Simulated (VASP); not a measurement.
Input of a VASP 6.6.1 run:

Contents of INCAR:

```
PREC = Accurate ; ENCUT = 500
EDIFF = 1E-6 ; ISMEAR = -1
SIGMA = 0.05 ; LREAL = F
LASPH = T ; NELM = 200
ALGO = Normal ; ISIF = 2
LWAVE = F ; LCHARG = T
MAGMOM = 0 0 0.5 ; LORBIT = 11
LSORBIT = T ; GGA_COMPAT = F
LORBMOM = T ; LMAXMIX = 4
LVHAR = T ; NBANDS = 21
```

Contents of KPOINTS:

```
regular mesh
0
Gamma
  14 14 14
```

POSCAR

```
Pd
1.0
    0.0000000000      1.9202770988      1.9202770988
    1.9202770988      0.0000000000      1.9202770988
    1.9202770988      1.9202770988      0.0000000000
Pd
1
Direct
    0.0000000000      0.0000000000      0.0000000000
```

Potentials or basis: VASP PAW LDA potentials, release 64 (Pd).

Run with:

```bash
$ cat potpaw_LDA.64/Pd/POTCAR > POTCAR
$ mpirun -np 1 vasp_ncl > vasp.out
```

(1) Estimate the pressure.

(2) What does it give for the net moment?

Results:

(1) 0.5 GPa.

(2) 0.03 μB per cell.

Run time: the LDA single point with spin-orbit coupling behind this took 3.9 min of wall time on one MPI rank of Intel Xeon (Emerald Rapids). The host was shared with other jobs.
